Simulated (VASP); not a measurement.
# H20SO12 in VASP: a series of runs

Runs on H20SO12. Level: PBE+D3(BJ). Tasks: single point.

Everything below comes from runs of VASP 6.6.1. Logs are shortened: lines on timing, memory, paths and dates and some standing lists are left out, and cuts for length are marked.

## Step 1: The cell of the first run

The cell holds a disordered packing, 33 atoms: a = 7.205 Å, b = 7.205 Å, c = 7.205 Å, α = 90.00°, β = 90.00°, γ = 90.00°.

## Step 2: Single point, PBE+D3(BJ)

The input, INCAR:

```
ALGO = Normal ; EDIFF = 1E-6
ENCUT = 520 ; GGA = PE
GGA_COMPAT = False ; ISIF = 2
ISMEAR = -1 ; IVDW = 12
LASPH = True ; LCHARG = True
LELF = True ; LREAL = Auto
LVHAR = True ; LWAVE = False
NBANDS = 71 ; NELM = 120
PREC = Accurate ; SIGMA = 0.05
```

The input, KPOINTS:

```
k-points
0
Gamma
  1 1 1
```

The input, POSCAR:

```
H20SO12
1.0
    7.2048320000      0.0000000000      0.0000000000
    0.0000000000      7.2048320000      0.0000000000
    0.0000000000      0.0000000000      7.2048320000
O H S
12 20 1
Direct
    0.4406487202      0.4372065858      0.4851743941
    0.9586483071      0.4925583275      0.9734300536
   -0.0192093306      0.4388721347      0.3934859272
    0.5181800214      0.0204446127      1.1150711078
    0.2341484160      0.8378682529      0.4065604861
    0.8674456254      0.0635268109      0.2995767285
    0.1837794414      0.2056536502      1.1505611789
    0.1263041248      0.8436837944      0.8957738362
    0.7022648134      0.1670267954      0.6931181740
    0.6796272279      0.6740060004      0.2334544372
    0.7752297347      0.7710242237      0.5990979387
    0.4926554845      0.7644730647      0.7897616488
    0.3050452807      0.4367763190      0.4769715657
    0.4877282357      0.5132388930      0.3741794396
    1.0143609178      0.6171552647      0.9563581774
    0.9471282606      0.4333897029      0.8484306088
    0.0116588423      0.4794976482      0.5209836954
   -0.0441509254      0.5610817851      0.3394805042
    0.5590831264      0.0862337942      1.0125565731
    0.3941521468      0.0789331382      1.1409148749
    0.2200190095      0.7529391386      0.3011451204
    0.1015152054      0.9094590963      0.4283097788
    0.7673738957      0.1458882039      0.3386893685
    0.8266535569     -0.0605149433      0.3237549467
    0.1249578061      0.1446390422      1.2489673597
    0.1350066178      0.3254066160      1.1322956594
    0.2665988603      0.8325384964      0.8843093080
    0.1244720210      0.9410351275      0.9777882399
    0.8087350267      0.1227370742      0.6286059134
    0.6510769439      0.2575216188      0.5907285555
    0.6261908675      0.7673461366      0.1579634334
    0.7659026609      0.5951006214      0.1640288073
    0.5730182189      0.8047515889      0.6088552793
```

Potentials or basis: VASP PAW PBE potentials, release 64 (O, H, S).

Run with:

```console
$ cat potpaw_PBE.64/O/POTCAR potpaw_PBE.64/H/POTCAR potpaw_PBE.64/S/POTCAR > POTCAR
$ mpirun -np 1 vasp_gam > vasp.out
```

OUTCAR:

```text
EDIFF = 1E-6
   ENCUT = 520
   GGA = PE
   ISIF = 2
   ISMEAR = -1
   IVDW = 12
   LASPH = True
   LREAL = Auto
   NELM = 120
   PREC = Accurate
 IVDW          = 12

 ion  position               nearest neighbor table
   1  0.441  0.437  0.485-  13 0.98  14 1.03
   2  0.959  0.493  0.973-  15 0.99  16 1.00
   3  0.981  0.439  0.393-  18 0.98  17 0.99
   4  0.518  0.020  0.115-  19 0.93  20 1.01
   5  0.234  0.838  0.407-  21 0.98  22 1.10
   6  0.867  0.064  0.300-  24 0.96  23 0.98
   7  0.184  0.206  0.151-  25 0.94  26 0.94
   8  0.126  0.844  0.896-  28 0.92  27 1.02
   9  0.702  0.167  0.693-  29 0.95  30 1.05
  10  0.680  0.674  0.233-  31 0.95  32 0.98
  11  0.775  0.771  0.599-  33 1.48
  12  0.493  0.764  0.790-  33 1.46
  13  0.305  0.437  0.477-   1 0.98
  14  0.488  0.513  0.374-   1 1.03
  15  0.014  0.617  0.956-   2 0.99
  16  0.947  0.433  0.848-   2 1.00
[... 14 lines left out ...]
  31  0.626  0.767  0.158-  10 0.95
  32  0.766  0.595  0.164-  10 0.98
  33  0.573  0.805  0.609-  12 1.46  11 1.48

  LATTYP: Found a simple cubic cell.
 ALAT       =     7.2048320000

  Lattice vectors:

 A1 = (   7.2048320000,   0.0000000000,   0.0000000000)
 A2 = (   0.0000000000,   7.2048320000,   0.0000000000)
 A3 = (   0.0000000000,   0.0000000000,   7.2048320000)

Analysis of symmetry for initial positions (statically):
=====================================================================
 Subroutine PRICEL returns:
 Original cell was already a primitive cell.

 Routine SETGRP: Setting up the symmetry group for a
 simple cubic supercell.

 Subroutine GETGRP returns: Found  1 space group operations
 (whereof  1 operations were pure point group operations)
 out of a pool of 48 trial point group operations.

The static configuration has the point symmetry C_1 .

Analysis of symmetry for dynamics (positions and initial velocities):
=====================================================================
 Subroutine PRICEL returns:
 Original cell was already a primitive cell.

 Routine SETGRP: Setting up the symmetry group for a
 simple cubic supercell.

 Subroutine GETGRP returns: Found  1 space group operations
 (whereof  1 operations were pure point group operations)
 out of a pool of 48 trial point group operations.

The dynamic configuration has the point symmetry C_1 .

 Subroutine INISYM returns: Found  1 space group operations
 (whereof  1 operations are pure point group operations),
 and found     1 'primitive' translations

----------------------------------------------------------------------------------------

                                     Primitive cell

  volume of cell :     374.0000

  direct lattice vectors                    reciprocal lattice vectors
     7.204832000  0.000000000  0.000000000     0.138795742  0.000000000  0.000000000
     0.000000000  7.204832000  0.000000000     0.000000000  0.138795742  0.000000000
     0.000000000  0.000000000  7.204832000     0.000000000  0.000000000  0.138795742

  length of vectors
     7.204832000  7.204832000  7.204832000     0.138795742  0.138795742  0.138795742

  position of ions in fractional coordinates (direct lattice)
     0.440648720  0.437206586  0.485174394
     0.958648307  0.492558327  0.973430054
     0.980790669  0.438872135  0.393485927
     0.518180021  0.020444613  0.115071108
     0.234148416  0.837868253  0.406560486
     0.867445625  0.063526811  0.299576728
[... 25 lines left out ...]
     0.765902661  0.595100621  0.164028807
     0.573018219  0.804751589  0.608855279

  ion indices of the primitive-cell ions
   primitive index   ion index
                 1           1
                 2           2
                 3           3
                 4           4
                 5           5
                 6           6
[... 25 lines left out ...]
                32          32
                33          33

----------------------------------------------------------------------------------------

 KPOINTS: k-points

Automatic generation of k-mesh.
 Grid dimensions read from file:
 generate k-points for:    1    1    1

 Generating k-lattice:

  Cartesian coordinates                     Fractional coordinates (reciprocal lattice)
     0.138795742  0.000000000  0.000000000     1.000000000  0.000000000  0.000000000
     0.000000000  0.138795742  0.000000000     0.000000000  1.000000000  0.000000000
     0.000000000  0.000000000  0.138795742     0.000000000  0.000000000  1.000000000

  Length of vectors
     0.138795742  0.138795742  0.138795742

  Shift w.r.t. Gamma in fractional coordinates (k-lattice)
     0.000000000  0.000000000  0.000000000

 Subroutine IBZKPT returns following result:
 ===========================================

 Found      1 irreducible k-points:

 Following reciprocal coordinates:
            Coordinates               Weight
  0.000000  0.000000  0.000000      1.000000
   k-points           NKPTS =      1   k-points in BZ     NKDIM =      1   number of bands    NBANDS=     71
   number of dos      NEDOS =    301   number of ions     NIONS =     33
   total plane-waves  NPLWV = 157464
   dimension x,y,z NGX =    54 NGY =   54 NGZ =   54
   dimension x,y,z NGXF=   108 NGYF=  108 NGZF=  108
   ions per type =              12  20   1
   NGX,Y,Z   is equivalent  to a cutoff of  12.46, 12.46, 12.46 a.u.
   NGXF,Y,Z  is equivalent  to a cutoff of  24.92, 24.92, 24.92 a.u.
 SYSTEM =  unknown system
   PREC   = accura    normal or accurate (medium, high low for compatibility)
   ISTART =      0    job   : 0-new  1-cont  2-samecut
   ICHARG =      2    charge: 1-file 2-atom 10-const
   ISPIN  =      1    spin polarized calculation?
   LNONCOLLINEAR =      F non collinear calculations
   LSORBIT =      F    spin-orbit coupling
   LASPH  =      T    aspherical Exc in radial PAW
   ENCUT  =  520.0 eV  38.22 Ry    6.18 a.u.  13.40 13.40 13.40*2*pi/ulx,y,z
   NELM   =    120;   NELMIN=  2; NELMDL= -5     # of ELM steps
   EDIFF  = 0.1E-05   stopping-criterion for ELM
   LREAL  =      T    real-space projection
   EDIFFG = 0.1E-04   stopping-criterion for IOM
   NSW    =      0    number of steps for IOM
   IBRION =     -1    ionic relax: 0-MD 1-quasi-New 2-CG
   NFREE  =      0    steps in history (QN), initial steepest desc. (CG)
   ISIF   =      2    stress and relaxation
   ISYM   =      2    0-nonsym 1-usesym 2-fastsym
   POTIM  = 0.5000    time-step for ionic-motion
   TEBEG  =    0.0;   TEEND  =   0.0 temperature during run
   PSTRESS=    0.0 pullay stress
   NELECT =      98.0000    total number of electrons
   NUPDOWN=      -1.0000    fix difference up-down
   EMIN   =  10.00;   EMAX   =-10.00  energy-range for DOS
   EFERMI =   0.00;   METHOD = LEGACY
   ISMEAR =    -1;   SIGMA  =   0.05  broadening in eV -4-tet -1-fermi 0-gaus
   EFERMI_NEDOS =   21; number of points for ismear=-14 and -15
   IALGO  =     38    algorithm
   IMIX   =      4    mixing-type and parameters
     AMIX     =   0.40;   BMIX     =  1.00
     AMIX_MAG =   1.60;   BMIX_MAG =  1.00
  volume/ion in A,a.u.               =      11.33        76.48
  Fermi-wavevector in a.u.,A,eV,Ry     =   1.047594  1.979666 14.931757  1.097453
  Thomas-Fermi vector in A             =   2.182481
   LORBIT       =      0    0 simple, 1 ext, 2 COOP (PROOUT), +10 PAW based schemes
   GGA     = PE    functional components
   LHFCALC =     F    Hartree Fock is set to
   AEXX    =    0.0000 exact exchange contribution
   IVDW    =    12    specifies the selected vdW correction
   LEPSILON=     F    determine dielectric tensor
   LRPA    =     F    only Hartree local field effects (RPA)
 non-spin polarized calculation
  energy-cutoff  :      520.00
  volume of cell :      374.00
 maximum number of plane-waves:      5030
 NGX is ok and might be reduce to    54

 number of electron      98.0000008 magnetization

 Free energy of the ion-electron system (eV)
  ---------------------------------------------------
  ext. energy  EPLUGINS =         0.00000000
  ---------------------------------------------------
  free energy    TOTEN  =      -161.01901292 eV

  energy without entropy =     -161.01901292  energy(sigma->0) =     -161.01901292

 E-fermi :  -2.0129     XC(G=0):  -6.7842

 val. band max:       -3.2802076055   @ k =   0.0000   0.0000   0.0000
 cond. band min:      -0.4294016916   @ k =   0.0000   0.0000   0.0000
 fundamental gap:      2.8508059139
 Fermi energy:        -2.0129439862

 k-point     1 :       0.0000    0.0000    0.0000
  band No.  band energies     occupation
      1     -24.6054      2.00000
      2     -22.5498      2.00000
      3     -22.2663      2.00000
      4     -22.1342      2.00000
      5     -22.0566      2.00000
      6     -21.9486      2.00000
[... 53 lines left out ...]
     60       5.4001      0.00000
     61       5.6781      0.00000
 [bands above 61 left out]

------------------------ aborting loop because EDIFF is reached ----------------------------------------

 Edisp (eV)   -1.26277

 E8    (eV) :    -0.2831

  FORCE on cell =-STRESS in cart. coord.  units (eV):
  Direction    XX          YY          ZZ          XY          YZ          ZX
  --------------------------------------------------------------------------------------
  -------------------------------------------------------------------------------------
  Total      -4.49142     0.62135     2.31879     1.74121     0.63766    -1.59385
  in kB     -19.24077     2.66179     9.93347     7.45916     2.73168    -6.82790
  external pressure =       -2.22 kB  Pullay stress =        0.00 kB

 VOLUME and BASIS-vectors are now :
 -----------------------------------------------------------------------------
  energy-cutoff  :      520.00
  volume of cell :      374.00
      direct lattice vectors                 reciprocal lattice vectors
     7.204832000  0.000000000  0.000000000     0.138795742  0.000000000  0.000000000
     0.000000000  7.204832000  0.000000000     0.000000000  0.138795742  0.000000000
     0.000000000  0.000000000  7.204832000     0.000000000  0.000000000  0.138795742

 POSITION                                       TOTAL-FORCE (eV/Angst)
 -----------------------------------------------------------------------------------
      3.17480      3.15000      3.49560         0.749921      0.978186     -1.215554
      6.90690      3.54880      7.01340         0.033064     -0.319819     -0.549957
      7.06643      3.16200      2.83500         0.440457      0.785061      1.031536
      3.73340      0.14730      0.82907        -1.677132     -1.120387      2.251357
      1.68700      6.03670      2.92920        -3.082269      1.564656      0.508951
      6.24980      0.45770      2.15840         0.810988      0.639916      0.378238
[... 25 lines left out ...]
      5.51820      4.28760      1.18180        -0.483993      0.131064     -0.733452
      4.12850      5.79810      4.38670         1.506337     -0.284388      0.501082
 -----------------------------------------------------------------------------------
    total drift:                               -0.007736     -0.005527      0.001883

  FREE ENERGIE OF THE ION-ELECTRON SYSTEM (eV)
  ---------------------------------------------------
  free  energy   TOTEN  =      -162.2817846430 eV

  energy  without entropy=     -162.2817846429  energy(sigma->0) =     -162.28178464
```

Wall time 65 s (1 thread of Intel Xeon 8481C, shared host); peak memory 0.37 GiB.

What came out:

- Free energy: -162.2818 eV
- Pressure: -0.2 GPa
- Largest force: 3.894 eV/Å
- Band gap on the k mesh: 2.85 eV
- Dispersion energy per atom: -0.038 eV

Forces on the atoms (eV/Å):
```
O    0.750  0.978 -1.216
O    0.033 -0.320 -0.550
O    0.440  0.785  1.032
O   -1.677 -1.120  2.251
O   -3.082  1.565  0.509
O    0.811  0.640  0.378
O    2.611 -1.332 -1.667
O    1.827 -2.642 -1.750
O   -1.716  2.222 -1.628
O    0.658 -1.499  1.404
O   -0.980  0.105  0.021
O   -0.104  0.052 -0.039
H    0.334 -0.049 -0.244
H   -0.494 -0.960  1.184
H    0.049  0.053 -0.556
H   -0.099  0.659  1.304
H   -0.318 -0.307 -0.499
H   -0.185 -0.215 -0.015
H    1.166  1.304 -2.301
H    0.602 -0.128 -0.027
H   -0.278  0.455  0.134
H    3.075 -1.966 -0.714
H    0.079 -0.216 -0.369
H   -0.776 -0.901  0.029
H   -1.451 -0.391  1.430
H   -1.070  1.453 -0.214
H   -1.282 -0.401 -0.422
H   -0.757  3.026  2.331
H    1.255 -0.762 -0.293
H    0.205 -1.223  2.113
H   -0.651  1.288 -1.386
H   -0.484  0.131 -0.733
S    1.506 -0.284  0.501
```

Levels at points of the mesh, in eV from the valence-band top:
```
           k point  band 47  band 48  band 49  band 50  band 51  band 52
(0.00, 0.00, 0.00)    -0.44    -0.28     0.00     2.85     4.28     6.44
```

Caveat: the k points lie up to 0.87 Å⁻¹ apart; the atoms stand as in a frame of molecular dynamics.

## Step 3: Single point, PBE+D3(BJ)

The input, INCAR:

```
PREC = Accurate
ENCUT = 520
EDIFF = 1E-6
ISMEAR = -1
SIGMA = 0.05
LREAL = Auto
LASPH = True
NELM = 120
ALGO = Normal
ISIF = 2
LWAVE = False
LCHARG = False
GGA = PE
IVDW = 12
NBANDS = 71
GGA_COMPAT = False
```

The input, KPOINTS:

```
regular mesh
0
Gamma
  1 1 1
```

The input, POSCAR:

```
H20SO12
1.0
    7.2048320000      0.0000000000      0.0000000000
    0.0000000000      7.2048320000      0.0000000000
    0.0000000000      0.0000000000      7.2048320000
O H S
12 20 1
Direct
    0.4559023722      0.5367925303      0.4380948785
    0.9285712699      0.4834672065      0.9944437289
    0.1197807249      0.5192209895      0.3495431955
    0.4803304227      0.0263989500      1.0492541672
    0.1715654161      0.8841011144      0.5234542596
    0.7807954439     -0.0154202069      0.2920817585
    0.1449999112      0.2399361984      1.0852439030
    0.1530500642      0.7353259590      0.9913624634
    0.6428879952      0.2395336907      0.7155059271
    0.6350321562      0.6719518234      0.1290522805
    0.8080132889      0.6936733570      0.5868145156
    0.5430660979      0.7587269210      0.7757432790
    0.3171343898      0.5292281624      0.4243818593
    0.4952787241      0.6047885641      0.3233246799
    1.0428556835      0.5629000093      0.9944020902
    0.8685976300      0.5020935950      0.8833793765
    0.0077170432      0.4889912770      0.4222582844
    0.1107034834      0.4110713477      0.2627542183
    0.5180689848      0.0490920538      0.9302368188
    0.3792454841      0.1180596577      1.0590531466
    0.0577667876      0.9429366292      0.5284786654
    0.1768257747      0.7794907640      0.4293923856
    0.6597239186      0.0329501090      0.2556062376
    0.7899837220     -0.1419880436      0.2411853600
    0.1349788586      0.1169215327      1.1556688622
    0.0222767165      0.2795068643      1.0246456822
    0.2834764225      0.7507600455      0.9176480451
    0.1922321020      0.7875409170      1.1078814884
    0.7797544759      0.2151611585      0.6651924708
    0.5843855901      0.3353305115      0.6352819885
    0.6271485581      0.7662357707      0.0245807258
    0.7220432066      0.5689653832      0.1025145347
    0.6312152733      0.7940781964      0.5915196912
```

Potentials or basis: VASP PAW PBE potentials, release 64 (O, H, S).

Run with:

```console
$ cat potpaw_PBE.64/O/POTCAR potpaw_PBE.64/H/POTCAR potpaw_PBE.64/S/POTCAR > POTCAR
$ mpirun -np 1 vasp_gam > vasp.out
```

Run time: 61 s. Hardware: 1 thread of Intel Xeon 8481C, shared host; peak memory 0.37 GiB.

The run converged. Its results:

| Property | Result |
| --- | --- |
| Free energy | -162.2477 eV |
| Pressure | -0.2 GPa |
| Largest force | 4.396 eV/Å |
| Band gap on the k mesh | 2.70 eV |
| Dispersion energy per atom | -0.038 eV |

Forces in eV/Å, atoms in the order of the input:
```
O    0.671  0.640 -0.183
O    0.310 -1.527  2.281
O   -1.660 -0.991  0.176
O   -1.697 -0.044  3.358
O    3.518 -1.997 -0.974
O    1.001  0.366  0.530
O   -0.070 -1.892  1.215
O    3.730  0.941 -2.127
O    2.686 -0.344 -1.024
O   -0.266  0.797  0.075
O    0.054  0.229 -0.598
O   -0.038  0.879 -1.107
H    0.169 -0.154  0.225
H    0.232 -0.605 -0.010
H   -0.019  0.559 -0.041
H   -1.470  0.519 -2.963
H    0.362  0.886  0.284
H    0.878  0.108 -0.582
H    1.478  0.601 -3.589
H    0.048 -0.007  0.147
H   -2.632  0.675 -0.437
H   -0.875  1.419  1.328
H   -0.033 -0.220 -0.523
H   -0.546  0.270 -0.008
H   -0.609  1.772 -1.087
H    0.825 -0.218  0.600
H   -2.837 -0.395  1.151
H   -0.062  0.060  0.683
H   -3.266  0.789  0.839
H    0.530 -0.452  0.037
H    0.044 -1.669  0.939
H    0.065  0.609 -0.489
S   -0.522 -1.602  1.871
```

Stress tensor (GPa, compression positive):
```
-0.49  0.21  1.14
 0.21 -1.54  0.85
 1.14  0.85  1.30
```

Levels at points of the mesh, in eV from the valence-band top:
| k point | band 47 | band 48 | band 49 | band 50 | band 51 | band 52 |
| --- | --- | --- | --- | --- | --- | --- |
| (0.00, 0.00, 0.00) | -0.48 | -0.31 | 0.00 | 2.70 | 4.31 | 6.19 |

Caveat: the k points lie up to 0.87 Å⁻¹ apart.
